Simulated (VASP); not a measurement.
# Zr3Al2Sn2 (Immm) in VASP: single point with r2SCAN

Aim: the single point of Zr3Al2Sn2 with r2SCAN.

Everything below comes from runs of VASP 6.6.1. Logs are shortened: lines on timing, memory, paths and dates and some standing lists are left out, and cuts for length are marked.

## Step 1: The cell of the first run

It takes space group Immm (No. 71, orthorhombic). The conventional cell has a = 3.784 Å, b = 4.221 Å, c = 18.443 Å, α = 90.00°, β = 90.00°, γ = 90.00°. Within 3.5 Å of Sn (site symmetry mm2) lie 2 Al at 2.62 Å and 7 Zr at 2.93 to 3.34 Å. Al (site symmetry mm2) has 1 Al at 2.39 Å and 2 Sn at 2.62 Å and 6 Zr at 3.01 to 3.08 Å within 3.2 Å. Within 4.3 Å of Zr (site symmetry mmm) lie 8 Al at 3.08 Å and 4 Sn at 3.34 Å and 8 Zr at 3.78 to 4.22 Å. Zr (site symmetry mm2) has 5 Sn at 2.93 to 2.94 Å and 2 Al at 3.01 Å and 6 Zr at 3.56 to 3.78 Å within 3.9 Å.

## Step 2: Single point, r2SCAN

File POSCAR:

```
Zr3Al2Sn2
1.0
    0.0000000000     -0.0000001063      3.7839269907
    4.2213090889      0.0000001186      0.0000000000
    2.1106542853      9.2216067577     -1.8919632363
Sn Al Zr
2 2 3
Direct
    0.3507442672      0.6492557328      0.7014885345
    0.6492557328      0.3507442672      0.2985114655
    0.4351213793      0.0648786207      0.8702427587
    0.5648786207      0.9351213793      0.1297572413
    0.0000000000      0.5000000000      0.0000000000
    0.1916909697      0.8083090303      0.3833819393
    0.8083090303      0.1916909697      0.6166180607
```

File INCAR.step1:

```
ALGO = Normal
EDIFF = 1E-4
ENCUT = 520
GGA = PE
ISMEAR = -1
LASPH = T
LCHARG = F
LREAL = F
LWAVE = T
NBANDS = 44
NELM = 100
PREC = Accurate
SIGMA = 0.1
```

File INCAR.step2:

```
ALGO = Normal
EDIFF = 1E-7
ENCUT = 520
ISIF = 2
ISMEAR = -1
ISTART = 1
LASPH = T
LCHARG = T
LELF = T
LMIXTAU = T
LREAL = F
LVHAR = T
LWAVE = F
METAGGA = R2SCAN
NBANDS = 44
NELM = 100
PREC = Accurate
SIGMA = 0.1
```

File KPOINTS:

```
k-points
0
Gamma
  5 5 5
```

Potentials or basis: VASP PAW PBE potentials, release 64 (Sn_d, Al, Zr_sv).

Run with:

```sh
$ cat potpaw_PBE.64/Sn_d/POTCAR potpaw_PBE.64/Al/POTCAR potpaw_PBE.64/Zr_sv/POTCAR > POTCAR
$ cp INCAR.step1 INCAR
$ mpirun -np 1 vasp_std > vasp.out
$ cp INCAR.step2 INCAR
$ mpirun -np 1 vasp_std > vasp.out
```

OUTCAR:

```text
EDIFF = 1E-7
   ENCUT = 520
   ISIF = 2
   ISMEAR = -1
   ISTART = 1
   LASPH = T
   LREAL = F
   METAGGA = R2SCAN
   NELM = 100
   PREC = Accurate

 ion  position               nearest neighbor table
   1  0.351  0.649  0.701-   3 2.62   3 2.62   6 2.93   7 2.94   7 2.94   7 2.94   7 2.94   5 3.34
                             5 3.34
   2  0.649  0.351  0.299-   4 2.62   4 2.62   7 2.93   6 2.94   6 2.94   6 2.94   6 2.94   5 3.34
                             5 3.34
   3  0.435  0.065  0.870-   4 2.39   1 2.62   1 2.62   7 3.01   7 3.01   5 3.08   5 3.08   5 3.08
                             5 3.08
   4  0.565  0.935  0.130-   3 2.39   2 2.62   2 2.62   6 3.01   6 3.01   5 3.08   5 3.08   5 3.08
                             5 3.08
   5  0.000  0.500  0.000-   3 3.08   4 3.08   4 3.08   3 3.08   4 3.08   3 3.08   3 3.08   4 3.08
                             2 3.34   1 3.34   1 3.34   2 3.34
   6  0.192  0.808  0.383-   1 2.93   2 2.94   2 2.94   2 2.94   2 2.94   4 3.01   4 3.01   7 3.56
                             7 3.56   7 3.56   7 3.56
   7  0.808  0.192  0.617-   2 2.93   1 2.94   1 2.94   1 2.94   1 2.94   3 3.01   3 3.01   6 3.56
                             6 3.56   6 3.56   6 3.56

  LATTYP: Found a body centered orthorhombic cell.
 ALAT       =     3.7839269907
 B/A-ratio  =     1.1155894655
 C/A-ratio  =     4.8740933258

  Lattice vectors:

 A1 = (   2.1106548036,  -9.2216066391,   1.8919632363)
 A2 = (  -2.1106542853,  -9.2216066514,  -1.8919637544)
 A3 = (   2.1106542853,   9.2216067577,  -1.8919632363)

Analysis of symmetry for initial positions (statically):
=====================================================================
 Subroutine PRICEL returns:
 Original cell was already a primitive cell.

 Routine SETGRP: Setting up the symmetry group for a
 body centered orthorhombic supercell.

 Subroutine GETGRP returns: Found  8 space group operations
 (whereof  8 operations were pure point group operations)
 out of a pool of  8 trial point group operations.

The static configuration has the point symmetry D_2h.

Analysis of symmetry for dynamics (positions and initial velocities):
=====================================================================
 Subroutine PRICEL returns:
 Original cell was already a primitive cell.

 Routine SETGRP: Setting up the symmetry group for a
 body centered orthorhombic supercell.

 Subroutine GETGRP returns: Found  8 space group operations
 (whereof  8 operations were pure point group operations)
 out of a pool of  8 trial point group operations.

The dynamic configuration has the point symmetry D_2h.

 Subroutine INISYM returns: Found  8 space group operations
 (whereof  8 operations are pure point group operations),
 and found     1 'primitive' translations

----------------------------------------------------------------------------------------

                                     Primitive cell

  volume of cell :     147.2979

  direct lattice vectors                    reciprocal lattice vectors
     0.000000000 -0.000000106  3.783926991    -0.000000002  0.054220479  0.264275714
     4.221309089  0.000000119  0.000000000     0.236893339 -0.054220480 -0.000000002
     2.110654285  9.221606758 -1.891963236    -0.000000003  0.108440973  0.000000003

  length of vectors
     3.783926991  4.221309089  9.647404708     0.269780491  0.243019165  0.108440973

  position of ions in fractional coordinates (direct lattice)
     0.350744267  0.649255733  0.701488535
     0.649255733  0.350744267  0.298511465
     0.435121379  0.064878621  0.870242759
     0.564878621  0.935121379  0.129757241
     0.000000000  0.500000000  0.000000000
     0.191690970  0.808309030  0.383381939
     0.808309030  0.191690970  0.616618061

  ion indices of the primitive-cell ions
   primitive index   ion index
                 1           1
                 2           2
                 3           3
                 4           4
                 5           5
                 6           6
                 7           7

----------------------------------------------------------------------------------------

 KPOINTS: k-points

Automatic generation of k-mesh.
 Grid dimensions read from file:
 generate k-points for:    5    5    5

 Generating k-lattice:

  Cartesian coordinates                     Fractional coordinates (reciprocal lattice)
    -0.000000000  0.010844096  0.052855143     0.200000000  0.000000000 -0.000000000
     0.047378668 -0.010844096 -0.000000000     0.000000000  0.200000000 -0.000000000
    -0.000000001  0.021688195  0.000000001     0.000000000  0.000000000  0.200000000

  Length of vectors
     0.053956098  0.048603833  0.021688195

  Shift w.r.t. Gamma in fractional coordinates (k-lattice)
     0.000000000  0.000000000  0.000000000

 Subroutine IBZKPT returns following result:
 ===========================================

 Found     27 irreducible k-points:

 Following reciprocal coordinates:
            Coordinates               Weight
  0.000000  0.000000  0.000000      1.000000
  0.200000 -0.000000  0.000000      4.000000
  0.400000 -0.000000  0.000000      4.000000
 -0.000000  0.200000  0.000000      4.000000
  0.200000  0.200000  0.000000      4.000000
  0.400000  0.200000  0.000000      8.000000
[... 16 lines left out ...]
  0.200000 -0.200000  0.200000      8.000000
  0.400000 -0.200000  0.200000      4.000000
 [... further k-points ...]
   k-points           NKPTS =     27   k-points in BZ     NKDIM =     27   number of bands    NBANDS=     44
   number of dos      NEDOS =    301   number of ions     NIONS =      7
   total plane-waves  NPLWV =  64512
   dimension x,y,z NGX =    28 NGY =   32 NGZ =   72
   dimension x,y,z NGXF=    56 NGYF=   64 NGZF=  144
   ions per type =               2   2   3
   NGX,Y,Z   is equivalent  to a cutoff of  12.30, 12.60, 12.41 a.u.
   NGXF,Y,Z  is equivalent  to a cutoff of  24.60, 25.20, 24.81 a.u.
 SYSTEM =  unknown system
   PREC   = accura    normal or accurate (medium, high low for compatibility)
   ISTART =      1    job   : 0-new  1-cont  2-samecut
   ICHARG =      0    charge: 1-file 2-atom 10-const
   ISPIN  =      1    spin polarized calculation?
   LNONCOLLINEAR =      F non collinear calculations
   LSORBIT =      F    spin-orbit coupling
   LASPH  =      T    aspherical Exc in radial PAW
   ENCUT  =  520.0 eV  38.22 Ry    6.18 a.u.   7.04  7.85 17.94*2*pi/ulx,y,z
   NELM   =    100;   NELMIN=  2; NELMDL=  0     # of ELM steps
   EDIFF  = 0.1E-06   stopping-criterion for ELM
   LREAL  =      F    real-space projection
   EDIFFG = 0.1E-05   stopping-criterion for IOM
   NSW    =      0    number of steps for IOM
   IBRION =     -1    ionic relax: 0-MD 1-quasi-New 2-CG
   NFREE  =      0    steps in history (QN), initial steepest desc. (CG)
   ISIF   =      2    stress and relaxation
   ISYM   =      2    0-nonsym 1-usesym 2-fastsym
   POTIM  = 0.5000    time-step for ionic-motion
   TEBEG  =    0.0;   TEEND  =   0.0 temperature during run
   PSTRESS=    0.0 pullay stress
   NELECT =      70.0000    total number of electrons
   NUPDOWN=      -1.0000    fix difference up-down
   EMIN   =  10.00;   EMAX   =-10.00  energy-range for DOS
   EFERMI =   0.00;   METHOD = LEGACY
   ISMEAR =    -1;   SIGMA  =   0.10  broadening in eV -4-tet -1-fermi 0-gaus
   EFERMI_NEDOS =   21; number of points for ismear=-14 and -15
   IALGO  =     38    algorithm
   IMIX   =      4    mixing-type and parameters
     AMIX     =   0.40;   BMIX     =  1.00
     AMIX_MAG =   1.60;   BMIX_MAG =  1.00
  volume/ion in A,a.u.               =      21.04       142.00
  Fermi-wavevector in a.u.,A,eV,Ry     =   1.277542  2.414205 22.206269  1.632115
  Thomas-Fermi vector in A             =   2.410136
   LORBIT       =      0    0 simple, 1 ext, 2 COOP (PROOUT), +10 PAW based schemes
   METAGGA = R2SCAN    functional components
   LHFCALC =     F    Hartree Fock is set to
   AEXX    =    0.0000 exact exchange contribution
   IVDW    =     0    specifies the selected vdW correction
   LEPSILON=     F    determine dielectric tensor
   LRPA    =     F    only Hartree local field effects (RPA)
 non-spin polarized calculation
  energy-cutoff  :      520.00
  volume of cell :      147.30
 maximum number of plane-waves:      3990
   NGX = 15   NGY = 15   NGZ = 35

 number of electron      70.0000002 magnetization

 Free energy of the ion-electron system (eV)
  ---------------------------------------------------
  ext. energy  EPLUGINS =         0.00000000
  ---------------------------------------------------
  free energy    TOTEN  =      -134.33663661 eV

  energy without entropy =     -134.26118177  energy(sigma->0) =     -134.29890919

 E-fermi :   9.3515     XC(G=0): -11.8055

 val. band max:        9.2956106186   @ k =   0.4000  -0.0000   0.0000
 cond. band min:       9.3619571851   @ k =   0.2000  -0.0000   0.0000
 fundamental gap:      0.0663465665
 Fermi energy:         9.3514509032

 k-point     1 :       0.0000    0.0000    0.0000
  band No.  band energies     occupation
      1     -41.8985      2.00000
      2     -41.5699      2.00000
      3     -41.5418      2.00000
      4     -19.3063      2.00000
      5     -19.1883      2.00000
      6     -19.1110      2.00000
[... 36 lines left out ...]
     43      11.4233      0.00000
     44      11.8644      0.00000

 k-point     2 :       0.2000   -0.0000    0.0000
  band No.  band energies     occupation
      1     -41.8963      2.00000
      2     -41.5649      2.00000
      3     -41.5421      2.00000
      4     -19.3017      2.00000
      5     -19.1839      2.00000
      6     -19.1521      2.00000
[... 36 lines left out ...]
     43      12.0889      0.00000
     44      12.4517      0.00000

 k-point     3 :       0.4000   -0.0000    0.0000
  band No.  band energies     occupation
      1     -41.8928      2.00000
      2     -41.5541      2.00000
      3     -41.5454      2.00000
      4     -19.2941      2.00000
      5     -19.2180      2.00000
      6     -19.1767      2.00000
[... 976 lines left out ...]
     43      12.0642      0.00000
     44      12.1712      0.00000

 k-point    24 :       0.4000   -0.2000    0.2000
  band No.  band energies     occupation
      1     -41.8924      2.00000
      2     -41.5529      2.00000
      3     -41.5458      2.00000
      4     -19.2925      2.00000
      5     -19.2158      2.00000
      6     -19.1895      2.00000
[... 36 lines left out ...]
     43      12.1649      0.00000
     44      12.2317      0.00000

 [... further k-points ...]
[... 5 lines left out ...]
  --------------------------------------------------------------------------------------
  -------------------------------------------------------------------------------------
  Total       -0.0258451     -0.0522870      0.0100254      0.0000000     -0.0000000     -0.0000000
  in kB       -0.2811208     -0.5687321      0.1090477      0.0000000     -0.0000000     -0.0000000
  external PRESSURE =      -0.2469351 kB  Pullay stress =       0.0000000 kB

 VOLUME and BASIS-vectors are now :
 -----------------------------------------------------------------------------
  energy-cutoff  :      520.00
  volume of cell :      147.30
      direct lattice vectors                 reciprocal lattice vectors
     0.000000000 -0.000000106  3.783926991    -0.000000002  0.054220479  0.264275714
     4.221309089  0.000000119  0.000000000     0.236893339 -0.054220480 -0.000000002
     2.110654285  9.221606758 -1.891963236    -0.000000003  0.108440973  0.000000003

 POSITION                                       TOTAL-FORCE (eV/Angst)
 -----------------------------------------------------------------------------------
      4.22131      6.46885      0.00000        -0.000000      0.016445      0.000000
      2.11065      2.75276      1.89196         0.000000     -0.016445     -0.000000
      2.11065      8.02504      0.00000        -0.000000      0.003130      0.000000
      4.22131      1.19657      1.89196         0.000000     -0.003130     -0.000000
      2.11065      0.00000      0.00000        -0.000000      0.000000      0.000000
      4.22131      3.53540      0.00000         0.000000     -0.004044     -0.000000
      2.11065      5.68621      1.89196        -0.000000      0.004044      0.000000
 -----------------------------------------------------------------------------------
    total drift:                                0.000000      0.000000     -0.000000

  FREE ENERGIE OF THE ION-ELECTRON SYSTEM (eV)
  ---------------------------------------------------
  free  energy   TOTEN  =      -134.3366366100 eV

  energy  without entropy=     -134.2611817741  energy(sigma->0) =     -134.29890919
```

Wall time 7.9 min (1 thread of Intel Xeon Platinum 8124M at 3.00GHz (Skylake/Cascade Lake), shared host); peak memory 0.35 GiB.

Results:

| Item | Value |
| --- | --- |
| Free energy | -134.3366 eV |
| Pressure | 0.0 GPa |
| Largest force | 0.016 eV/Å |
| Band gap on the k mesh | zero (bands 35 and 36 overlap by 0.50 eV) |

Forces in eV/Å, atoms in the order of the input:
```
Sn   0.000  0.016  0.000
Sn   0.000 -0.016  0.000
Al   0.000  0.003  0.000
Al   0.000 -0.003  0.000
Zr   0.000  0.000  0.000
Zr   0.000 -0.004  0.000
Zr   0.000  0.004  0.000
```

Caveat: the PAW data sets were made with another functional, which shifts forces and pressure a little; spin-orbit coupling is left out, which moves the levels of the heavy elements.

The gap in the log of VASP goes by the Fermi energy; the results here count the filled bands.